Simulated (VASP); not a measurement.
# AlAs in VASP: a series of runs

The runs below take AlAs through single point, with PBE+D3(BJ).

Program: VASP 6.6.1. These are calculated values, not measurements. Logs are shortened: lines on timing, memory, paths and dates and some standing lists are left out, and cuts for length are marked.

**1. The cell of the first run**

The cell holds a slab with vacuum, 4 atoms: a = 4.038 Å, b = 4.038 Å, c = 18.417 Å, α = 90.00°, β = 90.00°, γ = 120.00°.

**2. Single point, PBE+D3(BJ) (layers slid over each other)**

INCAR

```
PREC = Accurate ; ENCUT = 400
EDIFF = 1E-6 ; ISMEAR = 0
SIGMA = 0.05 ; LREAL = F
LASPH = T ; NELM = 120
ALGO = Normal ; ISIF = 2
LWAVE = F ; LCHARG = F
LDIPOL = T ; IDIPOL = 3
DIPOL = 0.5 0.5 0.372 ; GGA = PE
IVDW = 12 ; NBANDS = 16
GGA_COMPAT = F ; NELMDL = -8
```

KPOINTS

```
regular mesh
0
Gamma
  9 9 1
```

POSCAR

```
AlAs
1.0
    4.0381638309      0.0000000000      0.0000000000
   -2.0190819154      3.4971524622      0.0000000000
    0.0000000000      0.0000000000     18.4172773539
Al As
2 2
Direct
    0.3333333333      0.6666666667      0.2692384212
    0.8888888889      0.7777777778      0.4988401476
    0.6666666667      0.3333333333      0.2443357894
    0.5555555556      1.1111111111      0.4739375158
```

Potentials or basis: VASP PAW PBE potentials, release 64 (Al, As).

Run with:

```console
$ cat potpaw_PBE.64/Al/POTCAR potpaw_PBE.64/As/POTCAR > POTCAR
$ mpirun -np 1 vasp_std > vasp.out
```

OUTCAR:

```text
PREC = Accurate
   ENCUT = 400
   EDIFF = 1E-6
   ISMEAR = 0
   LREAL = F
   LASPH = T
   NELM = 120
   ISIF = 2
   GGA = PE
   IVDW = 12
   NELMDL = -8
 IVDW          = 12

 ion  position               nearest neighbor table
   1  0.333  0.667  0.269-   3 2.38   3 2.38   3 2.38
   2  0.889  0.778  0.499-   4 2.38   4 2.38   4 2.38
   3  0.667  0.333  0.244-   1 2.38   1 2.38   1 2.38
   4  0.556  0.111  0.474-   2 2.38   2 2.38   2 2.38

  LATTYP: Found a hexagonal cell.
 ALAT       =     4.0381638309
 C/A-ratio  =     4.5608048918

  Lattice vectors:

 A1 = (   4.0381638309,   0.0000000000,   0.0000000000)
 A2 = (  -2.0190819154,   3.4971524622,   0.0000000000)
 A3 = (   0.0000000000,   0.0000000000,  18.4172773539)

Analysis of symmetry for initial positions (statically):
=====================================================================
 Subroutine PRICEL returns:
 Original cell was already a primitive cell.

 Routine SETGRP: Setting up the symmetry group for a
 hexagonal supercell.

 Subroutine GETGRP returns: Found  2 space group operations
 (whereof  2 operations were pure point group operations)
 out of a pool of 24 trial point group operations.

The static configuration has the point symmetry C_1h.

Analysis of symmetry for dynamics (positions and initial velocities):
=====================================================================
 Subroutine PRICEL returns:
 Original cell was already a primitive cell.

 Routine SETGRP: Setting up the symmetry group for a
 hexagonal supercell.

 Subroutine GETGRP returns: Found  2 space group operations
 (whereof  2 operations were pure point group operations)
 out of a pool of 24 trial point group operations.

The dynamic configuration has the point symmetry C_1h.

 Subroutine INISYM returns: Found  2 space group operations
 (whereof  2 operations are pure point group operations),
 and found     1 'primitive' translations

----------------------------------------------------------------------------------------

                                     Primitive cell

  volume of cell :     260.0902

  direct lattice vectors                    reciprocal lattice vectors
     4.038163831  0.000000000  0.000000000     0.247637303  0.142973464  0.000000000
    -2.019081915  3.497152462  0.000000000     0.000000000  0.285946927  0.000000000
     0.000000000  0.000000000 18.417277354     0.000000000  0.000000000  0.054296842

  length of vectors
     4.038163831  4.038163831 18.417277354     0.285946927  0.285946927  0.054296842

  position of ions in fractional coordinates (direct lattice)
     0.333333333  0.666666667  0.269238421
     0.888888889  0.777777778  0.498840148
     0.666666667  0.333333333  0.244335789
     0.555555556  0.111111111  0.473937516

  ion indices of the primitive-cell ions
   primitive index   ion index
                 1           1
                 2           2
                 3           3
                 4           4

----------------------------------------------------------------------------------------

 KPOINTS: regular mesh

Automatic generation of k-mesh.
 Grid dimensions read from file:
 generate k-points for:    9    9    1

 Generating k-lattice:

  Cartesian coordinates                     Fractional coordinates (reciprocal lattice)
     0.027515256  0.015885940  0.000000000     0.111111111  0.000000000  0.000000000
     0.000000000  0.031771881  0.000000000     0.000000000  0.111111111  0.000000000
     0.000000000  0.000000000  0.054296842     0.000000000  0.000000000  1.000000000

  Length of vectors
     0.031771881  0.031771881  0.054296842

  Shift w.r.t. Gamma in fractional coordinates (k-lattice)
     0.000000000  0.000000000  0.000000000

 Subroutine IBZKPT returns following result:
 ===========================================

 Found     25 irreducible k-points:

 Following reciprocal coordinates:
            Coordinates               Weight
  0.000000  0.000000  0.000000      1.000000
  0.111111 -0.000000  0.000000      4.000000
  0.000000  0.111111  0.000000      2.000000
  0.222222 -0.000000  0.000000      4.000000
  0.000000  0.222222  0.000000      2.000000
  0.333333  0.000000  0.000000      4.000000
[... 16 lines left out ...]
 -0.222222 -0.444444  0.000000      4.000000
  0.444444  0.333333  0.000000      4.000000
   k-points           NKPTS =     25   k-points in BZ     NKDIM =     25   number of bands    NBANDS=     16
   number of dos      NEDOS =    301   number of ions     NIONS =      4
   total plane-waves  NPLWV =  94080
   dimension x,y,z NGX =    28 NGY =   28 NGZ =  120
   dimension x,y,z NGXF=    56 NGYF=   56 NGZF=  240
   ions per type =               2   2
   NGX,Y,Z   is equivalent  to a cutoff of  11.53, 11.53, 10.83 a.u.
   NGXF,Y,Z  is equivalent  to a cutoff of  23.05, 23.05, 21.66 a.u.
 SYSTEM =  unknown system
   PREC   = accura    normal or accurate (medium, high low for compatibility)
   ISTART =      0    job   : 0-new  1-cont  2-samecut
   ICHARG =      2    charge: 1-file 2-atom 10-const
   ISPIN  =      1    spin polarized calculation?
   LNONCOLLINEAR =      F non collinear calculations
   LSORBIT =      F    spin-orbit coupling
   LASPH  =      T    aspherical Exc in radial PAW
   ENCUT  =  400.0 eV  29.40 Ry    5.42 a.u.   6.59  6.59 30.03*2*pi/ulx,y,z
   NELM   =    120;   NELMIN=  2; NELMDL= -8     # of ELM steps
   EDIFF  = 0.1E-05   stopping-criterion for ELM
   LREAL  =      F    real-space projection
   EDIFFG = 0.1E-04   stopping-criterion for IOM
   NSW    =      0    number of steps for IOM
   IBRION =     -1    ionic relax: 0-MD 1-quasi-New 2-CG
   NFREE  =      0    steps in history (QN), initial steepest desc. (CG)
   ISIF   =      2    stress and relaxation
   ISYM   =      2    0-nonsym 1-usesym 2-fastsym
   POTIM  = 0.5000    time-step for ionic-motion
   TEBEG  =    0.0;   TEEND  =   0.0 temperature during run
   PSTRESS=    0.0 pullay stress
   NELECT =      16.0000    total number of electrons
   NUPDOWN=      -1.0000    fix difference up-down
   EMIN   =  10.00;   EMAX   =-10.00  energy-range for DOS
   EFERMI =   0.00;   METHOD = LEGACY
   ISMEAR =     0;   SIGMA  =   0.05  broadening in eV -4-tet -1-fermi 0-gaus
   EFERMI_NEDOS =   21; number of points for ismear=-14 and -15
   IALGO  =     38    algorithm
   IMIX   =      4    mixing-type and parameters
     AMIX     =   0.40;   BMIX     =  1.00
     AMIX_MAG =   1.60;   BMIX_MAG =  1.00
  volume/ion in A,a.u.               =      65.02       438.79
  Fermi-wavevector in a.u.,A,eV,Ry     =   0.646259  1.221253  5.682489  0.417651
  Thomas-Fermi vector in A             =   1.714184
   LORBIT       =      0    0 simple, 1 ext, 2 COOP (PROOUT), +10 PAW based schemes
   GGA     = PE    functional components
   LHFCALC =     F    Hartree Fock is set to
   AEXX    =    0.0000 exact exchange contribution
   IVDW    =    12    specifies the selected vdW correction
   LEPSILON=     F    determine dielectric tensor
   LRPA    =     F    only Hartree local field effects (RPA)
 non-spin polarized calculation
 Gauss-broadening in eV      SIGMA  =   0.05
  energy-cutoff  :      400.00
  volume of cell :      260.09
 maximum number of plane-waves:      4789
   NGX = 13   NGY = 13   NGZ = 61

 number of electron      15.9999999 magnetization

 dipolmoment           0.000000      0.000000     -0.122293 electrons x Angstroem

 Free energy of the ion-electron system (eV)
  ---------------------------------------------------
  ext. energy  EPLUGINS =         0.00000000
  ---------------------------------------------------
  free energy    TOTEN  =       -16.74831636 eV

  energy without entropy =      -16.74831636  energy(sigma->0) =      -16.74831636

 E-fermi :  -1.3226     XC(G=0):  -4.0879

 val. band max:       -1.5884710033   @ k =   0.3333   0.3333   0.0000
 cond. band min:      -0.6831687912   @ k =   0.0000   0.0000   0.0000
 fundamental gap:      0.9053022121
 Fermi energy:        -1.3226455177

 k-point     1 :       0.0000    0.0000    0.0000
  band No.  band energies     occupation
      1     -13.3792      2.00000
      2     -12.5687      2.00000
      3      -4.8232      2.00000
      4      -3.5160      2.00000
      5      -3.0287      2.00000
      6      -3.0227      2.00000
[... 8 lines left out ...]
     15       3.0649      0.00000
     16       3.0672      0.00000

 k-point     2 :       0.1111   -0.0000    0.0000
  band No.  band energies     occupation
      1     -13.2799      2.00000
      2     -12.4695      2.00000
      3      -4.7517      2.00000
      4      -4.0080      2.00000
      5      -3.4088      2.00000
      6      -3.1998      2.00000
[... 8 lines left out ...]
     15       3.0368      0.00000
     16       3.2479      0.00000

 k-point     3 :       0.0000    0.1111    0.0000
  band No.  band energies     occupation
      1     -13.2798      2.00000
      2     -12.4695      2.00000
      3      -4.7472      2.00000
      4      -4.0269      2.00000
      5      -3.3964      2.00000
      6      -3.1960      2.00000
[... 8 lines left out ...]
     15       3.0556      0.00000
     16       3.1971      0.00000

 k-point     4 :       0.2222   -0.0000    0.0000
  band No.  band energies     occupation
      1     -13.0014      2.00000
      2     -12.1913      2.00000
      3      -5.5248      2.00000
      4      -4.7847      2.00000
      5      -4.1376      2.00000
      6      -3.5668      2.00000
[... 8 lines left out ...]
     15       3.7406      0.00000
     16       3.8247      0.00000
[... 324 lines left out ...]
 k-point    22 :       0.3333    0.2222    0.0000
  band No.  band energies     occupation
      1     -12.1684      2.00000
      2     -11.3604      2.00000
      3      -7.3946      2.00000
      4      -6.5996      2.00000
      5      -5.3340      2.00000
      6      -4.5326      2.00000
[... 8 lines left out ...]
     15       4.3958      0.00000
     16       4.8780      0.00000

 k-point    23 :      -0.2222   -0.4444    0.0000
  band No.  band energies     occupation
      1     -12.1675      2.00000
      2     -11.3607      2.00000
      3      -7.3980      2.00000
      4      -6.5996      2.00000
      5      -5.3347      2.00000
      6      -4.5291      2.00000
[... 8 lines left out ...]
     15       4.1899      0.00000
     16       4.9232      0.00000

 k-point    24 :       0.4444    0.3333    0.0000
  band No.  band energies     occupation
      1     -12.1689      2.00000
      2     -11.3603      2.00000
      3      -7.3908      2.00000
      4      -6.6025      2.00000
      5      -5.3323      2.00000
      6      -4.5341      2.00000
[... 8 lines left out ...]
     15       4.3008      0.00000
     16       4.8454      0.00000

 [... further k-points ...]

------------------------ aborting loop because EDIFF is reached ----------------------------------------

 vacuum level on the upper side and lower side of the slab       (xc-potential included)        -0.769         0.743

 Edisp (eV)   -0.71145

 E8    (eV) :    -0.3195

  FORCE on cell =-STRESS in cart. coord.  units (eV):
  Direction    XX          YY          ZZ          XY          YZ          ZX
  --------------------------------------------------------------------------------------
  -------------------------------------------------------------------------------------
  Total      -0.09456     0.08159    -0.20527     0.00000    -0.31718    -0.00000
  in kB      -0.58250     0.50263    -1.26449     0.00000    -1.95388    -0.00000
  external pressure =       -0.45 kB  Pullay stress =        0.00 kB

 VOLUME and BASIS-vectors are now :
 -----------------------------------------------------------------------------
  energy-cutoff  :      400.00
  volume of cell :      260.09
      direct lattice vectors                 reciprocal lattice vectors
     4.038163831  0.000000000  0.000000000     0.247637303  0.142973464  0.000000000
    -2.019081915  3.497152462  0.000000000     0.000000000  0.285946927  0.000000000
     0.000000000  0.000000000 18.417277354     0.000000000  0.000000000  0.054296842

 POSITION                                       TOTAL-FORCE (eV/Angst)
 -----------------------------------------------------------------------------------
     -0.00000      2.33143      4.95864         0.000000      0.003305      0.090649
      2.01908      2.72001      9.18728         0.000000      0.019492      0.018468
      2.01908      1.16572      4.50000         0.000000      0.074298     -0.034501
      2.01908      0.38857      8.72864        -0.000000     -0.097095     -0.074616
 -----------------------------------------------------------------------------------
    total drift:                               -0.000000      0.000002      0.000128

  FREE ENERGIE OF THE ION-ELECTRON SYSTEM (eV)
  ---------------------------------------------------
  free  energy   TOTEN  =       -17.4597686270 eV

  energy  without entropy=      -17.4597686270  energy(sigma->0) =      -17.45976863

 vacuum level on the upper side and lower side of the slab         2.338         3.917
```

Run time: 2.1 min. Hardware: 1 thread of Intel Xeon 8481C, shared host; peak memory 0.32 GiB.

What came out:

| Item | Value |
| --- | --- |
| Free energy | -17.4598 eV |
| Largest force | 0.122 eV/Å |
| Band gap on the k mesh | 0.91 eV (least direct gap 1.21 eV) |
| Dispersion energy per atom | -0.178 eV |

Forces on the atoms (eV/Å):
```
Al   0.000  0.003  0.091
Al   0.000  0.019  0.018
As   0.000  0.074 -0.035
As   0.000 -0.097 -0.075
```

Levels at points of the mesh, in eV from the valence-band top:
| k point | band 5 | band 6 | band 7 | band 8 | band 9 | band 10 | band 11 | band 12 |
| --- | --- | --- | --- | --- | --- | --- | --- | --- |
| (0.00, 0.00, 0.00) | -1.44 | -1.43 | -0.64 | -0.64 | 0.91 | 1.82 | 2.89 | 3.86 |

Caveat: the cell differs from its parent crystal (layers slid over each other).

**3. Single point, PBE+D3(BJ) (layers slid over each other)**

INCAR

```
SYSTEM = AlAs
PREC     = Accurate       ! precision mode
ENCUT    = 400            ! plane-wave cutoff, eV
EDIFF    = 1E-6           ! SCF threshold, eV
ISMEAR   = 0              ! smearing method
SIGMA    = 0.05           ! smearing width, eV
LREAL    = .False.        ! projectors in reciprocal space
LASPH    = .True.         ! aspherical terms in the spheres
NELM     = 120            ! most SCF steps
ALGO     = Normal         ! electronic algorithm
ISIF     = 2              ! what is computed and relaxed
LWAVE    = .False.        ! write WAVECAR
LCHARG   = .False.        ! write CHGCAR
LDIPOL   = .True.       
IDIPOL   = 3            
DIPOL    = 0.5 0.5 0.372
GGA      = PE             ! functional
IVDW     = 12             ! dispersion correction
NBANDS   = 16             ! bands
GGA_COMPAT= .False.      
NELMDL   = -8
```

KPOINTS

```
Automatic mesh
0
Gamma
  9 9 1
  0 0 0
```

POSCAR

```
AlAs
1.0
    4.0381638309      0.0000000000      0.0000000000
   -2.0190819154      3.4971524622      0.0000000000
    0.0000000000      0.0000000000     18.4172773539
Al As
2 2
Direct
    0.3333333333      0.6666666667      0.2692384212
    1.1111111111      0.5555555556      0.4988401476
    0.6666666667      0.3333333333      0.2443357894
    0.7777777778      0.8888888889      0.4739375158
```

Potentials or basis: VASP PAW PBE potentials, release 64 (Al, As).

Run with:

```console
$ cat potpaw_PBE.64/Al/POTCAR potpaw_PBE.64/As/POTCAR > POTCAR
$ mpirun -np 1 vasp_std > vasp.out
```

Wall time 66 s (1 thread of Intel Xeon 8481C, shared host); peak memory 0.32 GiB.

It converged, with:

```
Free energy                : -17.5023 eV
Largest force              : 0.143 eV/Å
Band gap on the k mesh     : 0.99 eV (least direct gap 1.13 eV)
Dispersion energy per atom : -0.178 eV
```

Forces on the atoms (eV/Å):
```
Al   0.034  0.020  0.137
Al  -0.022 -0.013 -0.031
As  -0.016 -0.009  0.013
As   0.004  0.002 -0.119
```

Levels at points of the mesh, in eV from the valence-band top:
| k point | band 5 | band 6 | band 7 | band 8 | band 9 | band 10 | band 11 | band 12 |
| --- | --- | --- | --- | --- | --- | --- | --- | --- |
| (0.00, 0.00, 0.00) | -1.34 | -1.33 | -0.52 | -0.51 | 0.99 | 1.95 | 2.98 | 3.96 |

Caveat: the cell differs from its parent crystal (layers slid over each other).
